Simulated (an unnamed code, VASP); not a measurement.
## Ta2N in VASP and in the unnamed code

```xyz
3
Lattice="3.0892 0.0000 0.0000 -1.5446 2.6753 0.0000 0.0000 0.0000 4.7027" Properties=species:S:1:pos:R:3 pbc="T T T"
Ta    1.5446    0.8918    3.5115
Ta    0.0000    1.7836    1.1912
N     0.0000    0.0000    0.0000
```

Alike in both runs: task single point; functional LDA; k mesh 18 × 18 × 10; occupations gaussian, width 0.15 eV; no spin polarisation.

|  | VASP | unnamed code |
| --- | --- | --- |
| version | VASP 6.6.1 | unnamed code |
| potentials or method | VASP PAW LDA potentials, release 64 (Ta_sv_GW, N) | scalar-relativistic, plane waves, PAW |
| plane-wave cutoff (eV) | 700 | 520 |
| valence electrons in the cell | 31 | 31 |

```tsv
	VASP	unnamed code	unnamed code less VASP
gap on the k mesh at the Fermi level (eV)	none	none	-
pressure (GPa)	1.1	0.2	-0.90
traceless stress, the component that is largest in VASP (GPa)	4.13	4.26	+0.126
rms of the force components (eV/Å)	0.073	0.091	+0.0180
```

The unnamed code warns that its potentials were made for another functional, while VASP's fit it. LDA's correlation is that of Perdew and Zunger in VASP and of Perdew and Wang (1992) in the unnamed code. Atom by atom the forces differ by 0.018 eV/Å (rms over components). A gap of «none» marks a metal or a gap that the smearing closes.

Neither program's run includes spin-orbit coupling.

Cost of the runs:

|  | VASP | unnamed code |
| --- | --- | --- |
| wall time | not given | 13 s |
| run on | 1 core | 2 threads |
| processor | AMD EPYC 9R45 (Zen 5) | Arm Neoverse N1 |
| launch command | `mpirun -np 1 vasp_std > vasp.out` | `dft run input.yaml --threads 2 --pin off --max-ram 4096MiB --backend cpu --events-out ev --progress --plain --runs-dir out` |

Each run was timed once on a host shared with other jobs, which can slow it. A time includes anything else that the run computed. The unnamed code was a development build.
